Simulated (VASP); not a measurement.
# Be3Te4 (P-42m) in VASP: notebook

Be3Te4 is run at these levels: PBE; tasks: relaxation of cell and atoms, single point.

Everything below comes from runs of VASP 6.6.1. Logs are shortened: lines on timing, memory, paths and dates and some standing lists are left out, and cuts for length are marked.

### 1 The cell of the first run

The structure is tetragonal, space group P-42m (No. 111). The conventional cell has a = 5.311 Å, b = 5.311 Å, c = 5.497 Å, α = 90.00°, β = 90.00°, γ = 90.00°. Within 3.2 Å of Be (site symmetry -42m) lie 4 Te at 2.39 Å and 2 Be at 2.75 Å. Be (site symmetry -42m) has 4 Te at 2.33 Å and 2 Be at 2.75 Å within 3.1 Å. Within 3.1 Å of Be (site symmetry -42m) lie 4 Te at 2.33 Å. Within 3.1 Å of Te (site symmetry m) lie 3 Be at 2.33 to 2.39 Å.

The cell was generated, and may not be a known phase.

### 2 Relaxation of cell and atoms, PBE

Contents of INCAR:

```
ALGO     = Normal         # electronic algorithm
EDIFF    = 1E-7           # SCF threshold, eV
EDIFFG   = -0.08          # ionic threshold
ENCUT    = 600            # plane-wave cutoff, eV
GGA      = PE             # functional
GGA_COMPAT= F            
IBRION   = 2              # ionic algorithm
ISIF     = 3              # what is computed and relaxed
ISMEAR   = 0              # smearing method
LASPH    = T              # aspherical terms in the spheres
LCHARG   = F              # write CHGCAR
LREAL    = F              # projectors in reciprocal space
LWAVE    = F              # write WAVECAR
NELM     = 120            # most SCF steps
NELMIN   = 4            
NSW      = 36             # ionic steps
PREC     = Accurate       # precision mode
SIGMA    = 0.2            # smearing width, eV
```

Contents of KPOINTS:

```
k-points
0
Gamma
  3 3 3
```

Contents of POSCAR:

```
Be3Te4
1.0
    5.3112642900      0.0000000000      0.0000000000
    0.0000000000      5.3112642900      0.0000000000
    0.0000000000      0.0000000000      5.4972342500
Be Te
3 4
Direct
    0.0000000000      0.0000000000      0.0000000000
    0.0000000000      0.0000000000      0.5000000000
    0.5000000000      0.5000000000      0.0000000000
    0.2554910200      0.2554910200      0.2597206200
    0.7445089800      0.7445089800      0.2597206200
    0.7445089800      0.2554910200      0.7402793800
    0.2554910200      0.7445089800      0.7402793800
```

Potentials or basis: VASP PAW PBE potentials, release 64 (Be, Te).

On the command line:

```sh
$ cat potpaw_PBE.64/Be/POTCAR potpaw_PBE.64/Te/POTCAR > POTCAR
$ mpirun -np 1 vasp_std > vasp.out
```

OUTCAR:

```text
EDIFF = 1E-7
   EDIFFG = -0.08
   ENCUT = 600
   GGA = PE
   IBRION = 2
   ISIF = 3
   ISMEAR = 0
   LASPH = T
   LREAL = F
   NELM = 120
   NELMIN = 4
   NSW = 36
   PREC = Accurate

 ion  position               nearest neighbor table
   1  0.000  0.000  0.000-   4 2.39   5 2.39   6 2.39   7 2.39
   2  0.000  0.000  0.500-   4 2.33   5 2.33   6 2.33   7 2.33
   3  0.500  0.500  0.000-   4 2.33   5 2.33   6 2.33   7 2.33
   4  0.255  0.255  0.260-   3 2.33   2 2.33   1 2.39   5 3.67
   5  0.745  0.745  0.260-   3 2.33   2 2.33   1 2.39   4 3.67
   6  0.745  0.255  0.740-   3 2.33   2 2.33   1 2.39   7 3.67
   7  0.255  0.745  0.740-   3 2.33   2 2.33   1 2.39   6 3.67

  LATTYP: Found a simple tetragonal cell.
 ALAT       =     5.3112642900
 C/A-ratio  =     1.0350142546

  Lattice vectors:

 A1 = (   5.3112642900,   0.0000000000,   0.0000000000)
 A2 = (   0.0000000000,   5.3112642900,   0.0000000000)
 A3 = (   0.0000000000,   0.0000000000,   5.4972342500)

Analysis of symmetry for initial positions (statically):
=====================================================================
 Subroutine PRICEL returns:
 Original cell was already a primitive cell.

 Routine SETGRP: Setting up the symmetry group for a
 simple tetragonal supercell.

 Subroutine GETGRP returns: Found  8 space group operations
 (whereof  8 operations were pure point group operations)
 out of a pool of 16 trial point group operations.

The static configuration has the point symmetry D_2d.

Analysis of symmetry for dynamics (positions and initial velocities):
=====================================================================
 Subroutine PRICEL returns:
 Original cell was already a primitive cell.

 Routine SETGRP: Setting up the symmetry group for a
 simple tetragonal supercell.

 Subroutine GETGRP returns: Found  8 space group operations
 (whereof  8 operations were pure point group operations)
 out of a pool of 16 trial point group operations.

The dynamic configuration has the point symmetry D_2d.

 Subroutine INISYM returns: Found  8 space group operations
 (whereof  8 operations are pure point group operations),
 and found     1 'primitive' translations

----------------------------------------------------------------------------------------

                                     Primitive cell

  volume of cell :     155.0744

  direct lattice vectors                    reciprocal lattice vectors
[... 82 lines left out ...]
   IBRION =      2    ionic relax: 0-MD 1-quasi-New 2-CG
   NFREE  =      1    steps in history (QN), initial steepest desc. (CG)
   ISIF   =      3    stress and relaxation
   ISYM   =      2    0-nonsym 1-usesym 2-fastsym
   POTIM  = 0.5000    time-step for ionic-motion
   TEBEG  =    0.0;   TEEND  =   0.0 temperature during run
   PSTRESS=    0.0 pullay stress
   NELECT =      30.0000    total number of electrons
   NUPDOWN=      -1.0000    fix difference up-down
   EMIN   =  10.00;   EMAX   =-10.00  energy-range for DOS
   EFERMI =   0.00;   METHOD = LEGACY
   ISMEAR =     0;   SIGMA  =   0.20  broadening in eV -4-tet -1-fermi 0-gaus
   EFERMI_NEDOS =   21; number of points for ismear=-14 and -15
   IALGO  =     38    algorithm
   IMIX   =      4    mixing-type and parameters
     AMIX     =   0.40;   BMIX     =  1.00
     AMIX_MAG =   1.60;   BMIX_MAG =  1.00
  volume/ion in A,a.u.               =      22.15       149.50
  Fermi-wavevector in a.u.,A,eV,Ry     =   0.946822  1.789235 12.197253  0.896473
  Thomas-Fermi vector in A             =   2.074857
   LORBIT       =      0    0 simple, 1 ext, 2 COOP (PROOUT), +10 PAW based schemes
   GGA     = PE    functional components
   LHFCALC =     F    Hartree Fock is set to
   AEXX    =    0.0000 exact exchange contribution
   IVDW    =     0    specifies the selected vdW correction
   LEPSILON=     F    determine dielectric tensor
   LRPA    =     F    only Hartree local field effects (RPA)
 conjugate gradient relaxation of ions
 non-spin polarized calculation
 Gauss-broadening in eV      SIGMA  =   0.20
  energy-cutoff  :      600.00
  volume of cell :      155.07
 maximum number of plane-waves:      5183
 NGX is ok and might be reduce to    42

--------------------------------------- Ionic step        1  -------------------------------------------

 number of electron      29.9999999 magnetization

 Free energy of the ion-electron system (eV)
  ---------------------------------------------------
  ext. energy  EPLUGINS =         0.00000000
  ---------------------------------------------------
  free energy    TOTEN  =       -23.14183051 eV

  energy without entropy =      -23.07638710  energy(sigma->0) =      -23.10910880

------------------------ aborting loop because EDIFF is reached ----------------------------------------

  FORCE on cell =-STRESS in cart. coord.  units (eV):
  Direction    XX          YY          ZZ          XY          YZ          ZX
  --------------------------------------------------------------------------------------
  -------------------------------------------------------------------------------------
  Total        4.9967271      4.9967271      7.9994299      0.0000000      0.0000000     -0.0000000
  in kB       51.6245340     51.6245340     82.6474672      0.0000000      0.0000000     -0.0000000
  external PRESSURE =      61.9655118 kB  Pullay stress =       0.0000000 kB
[... 104 lines left out ...]
  FREE ENERGIE OF THE ION-ELECTRON SYSTEM (eV)
  ---------------------------------------------------
  free  energy   TOTEN  =       -23.4690603599 eV

  energy  without entropy=      -23.3925454991  energy(sigma->0) =      -23.43080293

[... ionic steps 4 to 10 ...]

--------------------------------------- Ionic step       11  -------------------------------------------

 number of electron      30.0000003 magnetization

------------------------ aborting loop because EDIFF is reached ----------------------------------------
[... 77 lines left out ...]
--------------------------------------- Ionic step       13  -------------------------------------------

 number of electron      30.0000002 magnetization

 Free energy of the ion-electron system (eV)
  ---------------------------------------------------
  ext. energy  EPLUGINS =         0.00000000
  ---------------------------------------------------
  free energy    TOTEN  =       -23.73150155 eV

  energy without entropy =      -23.66265066  energy(sigma->0) =      -23.69707611

 E-fermi :   4.5085     XC(G=0):  -8.8517

 val. band max:        4.3325461288   @ k =   0.3333   0.0000   0.3333
 cond. band min:       4.5575679589   @ k =   0.3333   0.3333   0.3333
 fundamental gap:      0.2250218300
 Fermi energy:         4.5084778012

 k-point     1 :       0.0000    0.0000    0.0000
  band No.  band energies     occupation
      1      -7.6391      2.00000
      2      -6.3810      2.00000
      3      -5.4610      2.00000
      4      -5.4610      2.00000
      5      -1.3349      2.00000
      6      -0.0439      2.00000
[... 155 lines left out ...]
  FREE ENERGIE OF THE ION-ELECTRON SYSTEM (eV)
  ---------------------------------------------------
  free  energy   TOTEN  =       -23.7315015548 eV

  energy  without entropy=      -23.6626506554  energy(sigma->0) =      -23.69707611

 reached required accuracy - stopping structural energy minimisation
```

Wall time 3.2 min (1 thread of Intel Xeon (Emerald Rapids), shared host); peak memory 0.29 GiB.

What came out:

```yaml
Free_energy: -23.7315 eV
Relaxed_volume: 25.44 Å³/atom
Relaxed_cell: a = 5.251 Å, b = 5.251 Å, c = 6.457 Å, α = 90.00°, β = 90.00°, γ = 90.00°
Space_group_after_relaxing_to_0.1_Å: P-42m (No. 111)
Energy_gained_by_relaxing: 84.2 meV/atom
Ionic_steps: 13
Pressure_after_relaxing: -0.1 GPa
Largest_force_after_relaxing: 0.039 eV/Å
Band_gap_on_the_k_mesh: zero (bands 15 and 16 overlap by 1.08 eV)
```

Forces on the atoms (eV/Å):
```
Be   0.000  0.000  0.000
Be   0.000  0.000  0.000
Be   0.000  0.000  0.000
Te  -0.017 -0.017  0.030
Te   0.017  0.017  0.030
Te   0.017 -0.017 -0.030
Te  -0.017  0.017 -0.030
```

The path:
```
step  energy change (eV)  largest force (eV/Å)  pressure (GPa)  volume (Å³)
   1              0.0000                0.1015            6.20       155.07
   2             -0.3219                0.4621           -0.88       175.09
   3             -0.3272                0.4097           -0.20       172.55
   4             -0.3815                0.3399           -0.18       173.28
   5             -0.4967                0.2808            0.04       175.27
   6             -0.5016                0.7143            0.68       178.37
   7             -0.5496                0.3660            0.30       176.74
   8             -0.5524                0.4507            0.40       177.26
   9             -0.5780                0.1372           -0.53       180.60
  10             -0.5796                0.1932           -0.36       179.96
  11             -0.5883                0.0898            0.09       177.82
  12             -0.5885                0.0816            0.18       177.43
  13             -0.5897                0.0386           -0.10       178.05
```

Final structure:
```
Be Te
1.0
     5.25107    0.00000    0.00000
     0.00000    5.25107    0.00000
     0.00000    0.00000    6.45706
Be Te
3 4
Direct
  0.00000 0.00000 0.00000
  0.00000 0.00000 0.50000
  0.50000 0.50000 0.00000
  0.24545 0.24545 0.23942
  0.75455 0.75455 0.23942
  0.75455 0.24545 0.76058
  0.24545 0.75455 0.76058
```

Caveat: the k points lie up to 0.40 Å⁻¹ apart in the final cell, too coarse for converged energies and pressures of a metal; a cell axis changed by over 15 % at a fixed basis, so the end point is rough; spin-orbit coupling is left out, which moves the levels of the heavy elements; the relaxation stopped at a loose force limit of 0.08 eV/Å, so its end isn't a converged minimum.

### 3 Single point, PBE

This run uses another cell than the first one, of 25.28 Å³/atom.

Contents of INCAR:

```
SYSTEM = Be3Te4
PREC = Accurate
ENCUT = 600
EDIFF = 1E-6
ISMEAR = 0
SIGMA = 0.2
LREAL = .FALSE.
LASPH = .TRUE.
NELM = 120
ALGO = Normal
ISIF = 2
LWAVE = .FALSE.
LCHARG = .FALSE.
GGA = PE
NBANDS = 24
GGA_COMPAT = .FALSE.
```

Contents of KPOINTS:

```
regular mesh
0
G
  3 3 3
  0 0 0
```

Contents of POSCAR:

```
Be3Te4
1.0
    5.2331415779      0.0000000000      0.0000000000
    0.0000000000      5.2331415779      0.0000000000
    0.0000000000      0.0000000000      6.4623088115
Be Te
3 4
Direct
    0.0000000000      0.0000000000      0.0000000000
    0.0000000000      0.0000000000      0.5000000000
    0.5000000000      0.5000000000      0.0000000000
    0.2451426593      0.2451426593      0.2395788234
    0.7548573407      0.7548573407      0.2395788234
    0.7548573407      0.2451426593      0.7604211766
    0.2451426593      0.7548573407      0.7604211766
```

Potentials or basis: VASP PAW PBE potentials, release 64 (Be, Te).

On the command line:

```sh
$ cat potpaw_PBE.64/Be/POTCAR potpaw_PBE.64/Te/POTCAR > POTCAR
$ mpirun -np 1 vasp_std > vasp.out
```

OUTCAR:

```text
SYSTEM = Be3Te4
   PREC = Accurate
   ENCUT = 600
   EDIFF = 1E-6
   ISMEAR = 0
   LREAL = .FALSE.
   LASPH = .TRUE.
   NELM = 120
   ISIF = 2
   GGA = PE

 ion  position               nearest neighbor table
   1  0.000  0.000  0.000-   4 2.39   5 2.39   6 2.39   7 2.39
   2  0.000  0.000  0.500-   4 2.47   5 2.47   6 2.47   7 2.47
   3  0.500  0.500  0.000-   4 2.44   5 2.44   6 2.44   7 2.44
   4  0.245  0.245  0.240-   1 2.39   3 2.44   2 2.47   5 3.63
   5  0.755  0.755  0.240-   1 2.39   3 2.44   2 2.47   4 3.63
[... 353 lines left out ...]
  -------------------------------------------------------------------------------------
  Total        0.2850159      0.2850159      0.0337098      0.0000000      0.0000000      0.0000000
  in kB        2.5802808      2.5802808      0.3051782      0.0000000      0.0000000      0.0000000
  external PRESSURE =       1.8219132 kB  Pullay stress =       0.0000000 kB

 VOLUME and BASIS-vectors are now :
 -----------------------------------------------------------------------------
  energy-cutoff  :      600.00
  volume of cell :      176.98
      direct lattice vectors                 reciprocal lattice vectors
     5.233141578  0.000000000  0.000000000     0.191089804  0.000000000  0.000000000
     0.000000000  5.233141578  0.000000000     0.000000000  0.191089804  0.000000000
     0.000000000  0.000000000  6.462308811     0.000000000  0.000000000  0.154743456

 POSITION                                       TOTAL-FORCE (eV/Angst)
 -----------------------------------------------------------------------------------
      0.00000      0.00000      0.00000        -0.000000      0.000000     -0.000000
      0.00000      0.00000      3.23115        -0.000000      0.000000     -0.000000
      2.61657      2.61657      0.00000         0.000000      0.000000     -0.000000
      1.28287      1.28287      1.54823         0.013666      0.013666      0.026608
      3.95028      3.95028      1.54823        -0.013666     -0.013666      0.026608
      3.95028      1.28287      4.91408        -0.013666      0.013666     -0.026608
      1.28287      3.95028      4.91408         0.013666     -0.013666     -0.026608
 -----------------------------------------------------------------------------------
    total drift:                               -0.000000     -0.000000     -0.000000

  FREE ENERGIE OF THE ION-ELECTRON SYSTEM (eV)
  ---------------------------------------------------
  free  energy   TOTEN  =       -23.7317236993 eV

  energy  without entropy=      -23.6658048630  energy(sigma->0) =      -23.69876428
```

It took 52 s on 1 thread of Intel Xeon 8481C, shared host; peak memory 0.29 GiB.

What came out:

* Free energy: -23.7317 eV
* Pressure: 0.2 GPa
* Largest force: 0.033 eV/Å
* Band gap on the k mesh: zero (bands 15 and 16 overlap by 1.10 eV)

Forces on the atoms (eV/Å):
```
Be   0.000  0.000  0.000
Be   0.000  0.000  0.000
Be   0.000  0.000  0.000
Te   0.014  0.014  0.027
Te  -0.014 -0.014  0.027
Te  -0.014  0.014 -0.027
Te   0.014 -0.014 -0.027
```

Stress tensor (GPa, compression positive):
```
0.26 0.00 0.00
0.00 0.26 0.00
0.00 0.00 0.03
```

Caveat: the k points lie up to 0.40 Å⁻¹ apart, too coarse for converged energies and pressures of a metal; spin-orbit coupling is left out, which moves the levels of the heavy elements.

The gap in the log of VASP goes by the Fermi energy; the results here count the filled bands.